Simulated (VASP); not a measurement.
Input of a VASP 6.6.1 run:

File POSCAR:

```
Mg2SO
1.0
    1.6699627494      0.9641534429      5.4974881941
   -1.6699627494      0.9641534429      5.4974881941
    0.0000000000     -1.9283068857      5.4974881941
O S Mg
1 1 2
Direct
    1.0000000000      0.0000000000      0.0000000000
    0.5000000000      0.5000000000      0.5000000000
    0.2616612352      0.2616612352      0.2616612352
    0.7383387648      0.7383387648      0.7383387648
```

The input INCAR.step1:

```
PREC = Accurate ; ENCUT = 660
ISMEAR = 0 ; SIGMA = 0.01
LREAL = F ; LASPH = T
NELM = 120 ; NBANDS = 16
GGA = PE ; ALGO = Normal
EDIFF = 1E-5 ; LWAVE = T
LCHARG = F ; GGA_COMPAT = F
```

Contents of INCAR.step2:

```
PREC = Accurate ; ENCUT = 660
EDIFF = 1E-6 ; ISMEAR = 0
SIGMA = 0.01 ; LREAL = F
LASPH = T ; NELM = 120
ALGO = Normal ; ISIF = 2
LWAVE = F ; LCHARG = F
METAGGA = R2SCAN ; LMIXTAU = T
NBANDS = 16 ; ISTART = 1
GGA_COMPAT = F
```

KPOINTS

```
regular mesh
0
Gamma
  4 4 4
```

Potentials or basis: VASP PAW PBE potentials, release 64 (O, S, Mg).

Launch:

```console
$ cat potpaw_PBE.64/O/POTCAR potpaw_PBE.64/S/POTCAR potpaw_PBE.64/Mg/POTCAR > POTCAR
$ cp INCAR.step1 INCAR
$ mpirun -np 1 vasp_std > vasp.out
$ cp INCAR.step2 INCAR
$ mpirun -np 1 vasp_std > vasp.out
```

Q: Predict the band gap on the k mesh.

A: 1.58 eV.

Q: What does it give for the largest force?

A: 0.012 eV/Å.

Stress tensor (GPa, compression positive):
```
-0.27  0.00  0.00
 0.00 -0.27  0.00
 0.00  0.00 -0.89
```

Caveat: the k points lie up to 0.55 Å⁻¹ apart; the PAW data sets were made with another functional, which shifts forces and pressure a little.

Time and hardware: the r2SCAN single point behind this (4 atoms in its input) took 4.3 min (wall time) on one MPI rank of Intel Xeon 8259CL. The host was shared with other jobs, which can slow a run.
